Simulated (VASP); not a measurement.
Here is a VASP 6.6.1 calculation.

File INCAR:

```
SYSTEM = Cu12Si
ALGO = Normal
DIPOL = 0.5 0.5 0.305
EDIFF = 1E-6
ENCUT = 520
GGA = PE
IDIPOL = 3
ISIF = 2
ISMEAR = 0
IVDW = 12
LASPH = .True.
LCHARG = .False.
LDIPOL = .True.
LREAL = .False.
LWAVE = .False.
NBANDS = 80
NELM = 60
PREC = Accurate
SIGMA = 0.1
```

Contents of KPOINTS:

```
k-points
0
Gamma
  6 6 1
  0 0 0
```

Contents of POSCAR:

```
Cu12Si
1.0
    5.0378287988      0.0000000000      0.0000000000
   -2.5189143994      4.3628877197      0.0000000000
    0.0000000000      0.0000000000     21.1210738952
Cu Si
12 1
Direct
    0.3333333333      0.1666666667      0.1893843097
    0.3333333333      0.6666666667      0.1893843097
    0.8333333333      0.1666666667      0.1893843097
    0.8333333333      0.6666666667      0.1893843097
    0.1666666667      0.3333333333      0.2869418959
    0.1666666667      0.8333333333      0.2869418959
    0.6666666667      0.3333333333      0.2869418959
    0.6666666667      0.8333333333      0.2869418959
    0.0000000000      0.0000000000      0.3845009934
    0.0000000000      0.5000000000      0.3845009934
    0.5000000000      0.0000000000      0.3845009934
    0.5000000000      0.5000000000      0.3845009934
    0.1666666667      0.3333333333      0.5265392257
```

Potentials or basis: VASP PAW PBE potentials, release 64 (Cu, Si).

The run is started by

```sh
$ cat potpaw_PBE.64/Cu/POTCAR potpaw_PBE.64/Si/POTCAR > POTCAR
$ mpirun -np 1 vasp_std > vasp.out
```

(1) What does it give for the band gap on the k mesh?

(2) What does it give for the largest force?

(3) Estimate the dispersion energy per atom.

## Answers

(1) zero (bands 68 and 69 overlap by 0.15 eV).

(2) 2.071 eV/Å.

(3) -0.399 eV.

Time and hardware: the PBE+D3(BJ) single point behind this (13 atoms in its input) took 9.4 min of wall time on one MPI rank of AMD EPYC 9R14 (Zen 4). The host was shared, so the time is rough.
